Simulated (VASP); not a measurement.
Li2O, 3 atoms in the cell. The structure is tetragonal, space group I4mm (No. 107). The conventional cell has a = 3.230 Å, b = 3.230 Å, c = 4.569 Å, α = 90.00°, β = 90.00°, γ = 90.00°. Within 2.5 Å of Li (site symmetry 2mm) lie 4 O at 1.86 to 2.11 Å and 6 Li at 2.28 Å. Within 2.5 Å of O (site symmetry 4mm) lie 8 Li at 1.86 to 2.11 Å. 

* Program: VASP 6.6.1
* Task: single point
* Functional: LDA
* Potentials or basis: VASP PAW LDA potentials, release 64 (Li_sv, O)
* Cutoff: 750 eV
* k mesh: 10 × 10 × 10
* Occupations: gaussian, width 0.05 eV
* Spin: no spin polarisation
* Dipole correction: no
* Further INCAR settings: ALGO = Normal; EDIFF = 1e-06; NBANDS = 13

Potentials or basis: VASP PAW LDA potentials, release 64 (Li_sv, O).

Run with:

```sh
$ cat potpaw_LDA.64/Li_sv/POTCAR potpaw_LDA.64/O/POTCAR > POTCAR
$ mpirun -np 1 vasp_std > vasp.out
```

Hardware: 1 thread of Intel Xeon 6975P-C (shared host).

Task: Estimate the wall time of this run.

Result: Run time: 52 s on 1 thread of Intel Xeon 6975P-C (shared host), peak memory 0.17 GiB. Counts: scf iterations 12, k points 102.
